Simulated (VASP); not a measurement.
# CdTe in VASP: a series of runs

The runs below take CdTe through single point, with PBE+D3(BJ).

All numbers are computed with VASP 6.6.1; they aren't measurements. Logs are shortened: lines on timing, memory, paths and dates and some standing lists are left out, and cuts for length are marked.

### Step 1. The cell of the first run

The cell holds a slab with vacuum, 2 atoms: a = 4.690 Å, b = 4.690 Å, c = 28.000 Å, α = 90.00°, β = 90.00°, γ = 120.00°.

### Step 2. Single point, PBE+D3(BJ)

Contents of INCAR:

```
SYSTEM = CdTe
ALGO = Normal
DIPOL = 0.5 0.5 0.500
EDIFF = 1E-6
ENCUT = 400
GGA = PE
GGA_COMPAT = .False.
IDIPOL = 3
ISIF = 2
ISMEAR = 0
IVDW = 12
LASPH = .True.
LCHARG = .True.
LDIPOL = .True.
LELF = .True.
LREAL = .False.
LVACPOTAV = .True.
LVHAR = .True.
LWAVE = .False.
NBANDS = 16
NELM = 120
NELMDL = -8
PREC = Accurate
SIGMA = 0.02
```

Contents of KPOINTS:

```
k-points
0
Gamma
  9 9 1
  0 0 0
```

Contents of POSCAR:

```
CdTe
1.0
    4.6900000000      0.0000000000      0.0000000000
   -2.3450000000      4.0616591438      0.0000000000
    0.0000000000      0.0000000000     28.0000000000
Cd Te
1 1
Direct
    0.3333333333      0.6666666667      0.5000000000
    0.6666666667      0.3333333333      0.5000000000
```

Potentials or basis: VASP PAW PBE potentials, release 64 (Cd, Te).

Launch:

```console
$ cat potpaw_PBE.64/Cd/POTCAR potpaw_PBE.64/Te/POTCAR > POTCAR
$ mpirun -np 1 vasp_std > vasp.out
```

OUTCAR:

```text
SYSTEM = CdTe
   EDIFF = 1E-6
   ENCUT = 400
   GGA = PE
   ISIF = 2
   ISMEAR = 0
   IVDW = 12
   LASPH = .True.
   LREAL = .False.
   NELM = 120
   NELMDL = -8
   PREC = Accurate
 IVDW          = 12

 ion  position               nearest neighbor table
   1  0.333  0.667  0.500-   2 2.71   2 2.71   2 2.71
   2  0.667  0.333  0.500-   1 2.71   1 2.71   1 2.71

  LATTYP: Found a hexagonal cell.
 ALAT       =     4.6900000000
 C/A-ratio  =     5.9701492537

  Lattice vectors:

 A1 = (   4.6900000000,   0.0000000000,   0.0000000000)
 A2 = (  -2.3450000000,   4.0616591438,   0.0000000000)
 A3 = (   0.0000000000,   0.0000000000,  28.0000000000)

Analysis of symmetry for initial positions (statically):
=====================================================================
 Subroutine PRICEL returns:
 Original cell was already a primitive cell.

 Routine SETGRP: Setting up the symmetry group for a
 hexagonal supercell.

 Subroutine GETGRP returns: Found 12 space group operations
 (whereof 12 operations were pure point group operations)
 out of a pool of 24 trial point group operations.

The static configuration has the point symmetry D_3h.

Analysis of symmetry for dynamics (positions and initial velocities):
=====================================================================
 Subroutine PRICEL returns:
 Original cell was already a primitive cell.

 Routine SETGRP: Setting up the symmetry group for a
 hexagonal supercell.

 Subroutine GETGRP returns: Found 12 space group operations
 (whereof 12 operations were pure point group operations)
 out of a pool of 24 trial point group operations.

The dynamic configuration has the point symmetry D_3h.

 Subroutine INISYM returns: Found 12 space group operations
 (whereof 12 operations are pure point group operations),
 and found     1 'primitive' translations

----------------------------------------------------------------------------------------

                                     Primitive cell

  volume of cell :     533.3771

  direct lattice vectors                    reciprocal lattice vectors
     4.690000000  0.000000000  0.000000000     0.213219616  0.123102403  0.000000000
    -2.345000000  4.061659144  0.000000000     0.000000000  0.246204806  0.000000000
     0.000000000  0.000000000 28.000000000     0.000000000  0.000000000  0.035714286

  length of vectors
     4.690000000  4.690000000 28.000000000     0.246204806  0.246204806  0.035714286

  position of ions in fractional coordinates (direct lattice)
     0.333333333  0.666666667  0.500000000
     0.666666667  0.333333333  0.500000000

  ion indices of the primitive-cell ions
   primitive index   ion index
                 1           1
                 2           2

----------------------------------------------------------------------------------------

 KPOINTS: k-points

Automatic generation of k-mesh.
 Grid dimensions read from file:
 generate k-points for:    9    9    1

 Generating k-lattice:

  Cartesian coordinates                     Fractional coordinates (reciprocal lattice)
     0.023691068  0.013678045  0.000000000     0.111111111  0.000000000  0.000000000
     0.000000000  0.027356090  0.000000000     0.000000000  0.111111111  0.000000000
     0.000000000  0.000000000  0.035714286     0.000000000  0.000000000  1.000000000

  Length of vectors
     0.027356090  0.027356090  0.035714286

  Shift w.r.t. Gamma in fractional coordinates (k-lattice)
     0.000000000  0.000000000  0.000000000

 Subroutine IBZKPT returns following result:
 ===========================================

 Found     12 irreducible k-points:

 Following reciprocal coordinates:
            Coordinates               Weight
  0.000000  0.000000  0.000000      1.000000
  0.111111  0.000000  0.000000      6.000000
  0.222222  0.000000  0.000000      6.000000
  0.333333  0.000000  0.000000      6.000000
  0.444444  0.000000  0.000000      6.000000
  0.111111  0.111111  0.000000      6.000000
  0.222222  0.111111  0.000000     12.000000
  0.333333  0.111111  0.000000     12.000000
  0.444444  0.111111  0.000000      6.000000
  0.222222  0.222222  0.000000      6.000000
  0.333333  0.222222  0.000000     12.000000
  0.333333  0.333333  0.000000      2.000000
   k-points           NKPTS =     12   k-points in BZ     NKDIM =     12   number of bands    NBANDS=     16
   number of dos      NEDOS =    301   number of ions     NIONS =      2
   total plane-waves  NPLWV = 196608
   dimension x,y,z NGX =    32 NGY =   32 NGZ =  192
   dimension x,y,z NGXF=    64 NGYF=   64 NGZF=  384
   ions per type =               1   1
   NGX,Y,Z   is equivalent  to a cutoff of  11.34, 11.34, 11.40 a.u.
   NGXF,Y,Z  is equivalent  to a cutoff of  22.69, 22.69, 22.80 a.u.
 SYSTEM =  CdTe
   PREC   = accura    normal or accurate (medium, high low for compatibility)
   ISTART =      0    job   : 0-new  1-cont  2-samecut
   ICHARG =      2    charge: 1-file 2-atom 10-const
   ISPIN  =      1    spin polarized calculation?
   LNONCOLLINEAR =      F non collinear calculations
   LSORBIT =      F    spin-orbit coupling
   LASPH  =      T    aspherical Exc in radial PAW
   ENCUT  =  400.0 eV  29.40 Ry    5.42 a.u.   7.65  7.65 45.66*2*pi/ulx,y,z
   NELM   =    120;   NELMIN=  2; NELMDL= -8     # of ELM steps
   EDIFF  = 0.1E-05   stopping-criterion for ELM
   LREAL  =      F    real-space projection
   EDIFFG = 0.1E-04   stopping-criterion for IOM
   NSW    =      0    number of steps for IOM
   IBRION =     -1    ionic relax: 0-MD 1-quasi-New 2-CG
   NFREE  =      0    steps in history (QN), initial steepest desc. (CG)
   ISIF   =      2    stress and relaxation
   ISYM   =      2    0-nonsym 1-usesym 2-fastsym
   POTIM  = 0.5000    time-step for ionic-motion
   TEBEG  =    0.0;   TEEND  =   0.0 temperature during run
   PSTRESS=    0.0 pullay stress
   NELECT =      18.0000    total number of electrons
   NUPDOWN=      -1.0000    fix difference up-down
   EMIN   =  10.00;   EMAX   =-10.00  energy-range for DOS
   EFERMI =   0.00;   METHOD = LEGACY
   ISMEAR =     0;   SIGMA  =   0.02  broadening in eV -4-tet -1-fermi 0-gaus
   EFERMI_NEDOS =   21; number of points for ismear=-14 and -15
   IALGO  =     38    algorithm
   IMIX   =      4    mixing-type and parameters
     AMIX     =   0.40;   BMIX     =  1.00
     AMIX_MAG =   1.60;   BMIX_MAG =  1.00
  volume/ion in A,a.u.               =     266.69      1799.70
  Fermi-wavevector in a.u.,A,eV,Ry     =   0.529039  0.999738  3.808027  0.279882
  Thomas-Fermi vector in A             =   1.550950
   LORBIT       =      0    0 simple, 1 ext, 2 COOP (PROOUT), +10 PAW based schemes
   GGA     = PE    functional components
   LHFCALC =     F    Hartree Fock is set to
   AEXX    =    0.0000 exact exchange contribution
   IVDW    =    12    specifies the selected vdW correction
   LEPSILON=     F    determine dielectric tensor
   LRPA    =     F    only Hartree local field effects (RPA)
 non-spin polarized calculation
 Gauss-broadening in eV      SIGMA  =   0.02
  energy-cutoff  :      400.00
  volume of cell :      533.38
 maximum number of plane-waves:      9757
 NGX is ok and might be reduce to    32
   NGX = 15   NGY = 15   NGZ = 91

 dipolmoment           0.000000      0.000000     -0.000000 electrons x Angstroem

 number of electron      17.9999995 magnetization

 dipolmoment           0.000000      0.000000      0.000000 electrons x Angstroem

 Free energy of the ion-electron system (eV)
  ---------------------------------------------------
  ext. energy  EPLUGINS =         0.00000000
  ---------------------------------------------------
  free energy    TOTEN  =        -4.27501159 eV

  energy without entropy =       -4.27501159  energy(sigma->0) =       -4.27501159

 E-fermi :  -4.4566     XC(G=0):  -1.5282

 val. band max:       -4.5874609537   @ k =   0.3333   0.3333   0.0000
 cond. band min:      -3.5716306099   @ k =   0.0000   0.0000   0.0000
 fundamental gap:      1.0158303438
 Fermi energy:        -4.4565975518

 k-point     1 :       0.0000    0.0000    0.0000
  band No.  band energies     occupation
      1     -15.1084      2.00000
      2     -12.7661      2.00000
      3     -12.7661      2.00000
      4     -12.4139      2.00000
      5     -12.4139      2.00000
      6     -12.1344      2.00000
[... 8 lines left out ...]
     15       0.9910      0.00000
     16       1.2174      0.00000

 k-point     2 :       0.1111    0.0000    0.0000
  band No.  band energies     occupation
      1     -15.0703      2.00000
      2     -12.7501      2.00000
      3     -12.7482      2.00000
      4     -12.4200      2.00000
      5     -12.4145      2.00000
      6     -12.1247      2.00000
[... 8 lines left out ...]
     15       1.1063      0.00000
     16       1.2515      0.00000

 k-point     3 :       0.2222    0.0000    0.0000
  band No.  band energies     occupation
      1     -14.9734      2.00000
      2     -12.7021      2.00000
      3     -12.6991      2.00000
      4     -12.4352      2.00000
      5     -12.4160      2.00000
      6     -12.0947      2.00000
[... 8 lines left out ...]
     15       1.4511      0.00000
     16       2.0029      0.00000

 k-point     4 :       0.3333    0.0000    0.0000
  band No.  band energies     occupation
      1     -14.8636      2.00000
      2     -12.6478      2.00000
      3     -12.6199      2.00000
      4     -12.4522      2.00000
      5     -12.4177      2.00000
      6     -12.0428      2.00000
[... 8 lines left out ...]
     15       2.1496      0.00000
     16       2.4451      0.00000
[... 96 lines left out ...]
 k-point    10 :       0.2222    0.2222    0.0000
  band No.  band energies     occupation
      1     -14.8154      2.00000
      2     -12.6435      2.00000
      3     -12.5759      2.00000
      4     -12.4556      2.00000
      5     -12.4223      2.00000
      6     -11.9924      2.00000
[... 8 lines left out ...]
     15       2.3359      0.00000
     16       2.4492      0.00000

 k-point    11 :       0.3333    0.2222    0.0000
  band No.  band energies     occupation
      1     -14.7614      2.00000
      2     -12.6048      2.00000
      3     -12.5533      2.00000
      4     -12.4616      2.00000
      5     -12.4255      2.00000
      6     -11.9211      2.00000
[... 8 lines left out ...]
     15       3.0007      0.00000
     16       3.0770      0.00000

 k-point    12 :       0.3333    0.3333    0.0000
  band No.  band energies     occupation
      1     -14.7427      2.00000
      2     -12.5796      2.00000
      3     -12.5660      2.00000
      4     -12.4620      2.00000
      5     -12.4282      2.00000
      6     -11.8830      2.00000
[... 8 lines left out ...]
     15       2.7641      0.00000
     16       3.3376      0.00000

------------------------ aborting loop because EDIFF is reached ----------------------------------------

 Edisp (eV)   -0.30155

 E8    (eV) :    -0.1445

  FORCE on cell =-STRESS in cart. coord.  units (eV):
  Direction    XX          YY          ZZ          XY          YZ          ZX
  --------------------------------------------------------------------------------------
  -------------------------------------------------------------------------------------
  Total       0.68259     0.68259    -0.13556     0.00000     0.00000    -0.00000
  in kB       2.05039     2.05039    -0.40721     0.00000     0.00000    -0.00000
  external pressure =        1.23 kB  Pullay stress =        0.00 kB

 VOLUME and BASIS-vectors are now :
 -----------------------------------------------------------------------------
  energy-cutoff  :      400.00
  volume of cell :      533.38
      direct lattice vectors                 reciprocal lattice vectors
     4.690000000  0.000000000  0.000000000     0.213219616  0.123102403  0.000000000
    -2.345000000  4.061659144  0.000000000     0.000000000  0.246204806  0.000000000
     0.000000000  0.000000000 28.000000000     0.000000000  0.000000000  0.035714286

 POSITION                                       TOTAL-FORCE (eV/Angst)
 -----------------------------------------------------------------------------------
     -0.00000      2.70777     14.00000         0.000000      0.000000      0.000000
      2.34500      1.35389     14.00000        -0.000000      0.000000      0.000000
 -----------------------------------------------------------------------------------
    total drift:                               -0.000001      0.000000     -0.000000

  FREE ENERGIE OF THE ION-ELECTRON SYSTEM (eV)
  ---------------------------------------------------
  free  energy   TOTEN  =        -4.5765597802 eV

  energy  without entropy=       -4.5765597802  energy(sigma->0) =       -4.57655978

 vacuum level on the upper side and lower side of the slab         0.954         0.954
```

Run time: 88 s. Hardware: 1 thread of Intel Xeon 8481C, shared host; peak memory 0.49 GiB.

Results:

| Property | Result |
| --- | --- |
| Free energy | -4.5766 eV |
| Band gap on the k mesh | 1.02 eV (least direct gap 1.10 eV) |
| Dispersion energy per atom | -0.151 eV |

Levels at points of the mesh, in eV from the valence-band top:
```csv
k point,band 5,band 6,band 7,band 8,band 9,band 10,band 11,band 12,band 13,band 14
"(0.00, 0.00, 0.00)",-7.83,-7.55,-1.08,-0.08,-0.08,1.02,4.78,5.08,5.32,5.32
```

Caveat: spin-orbit coupling is left out, which moves the levels of the heavy elements.

(Part 1 of 2 ends here.)
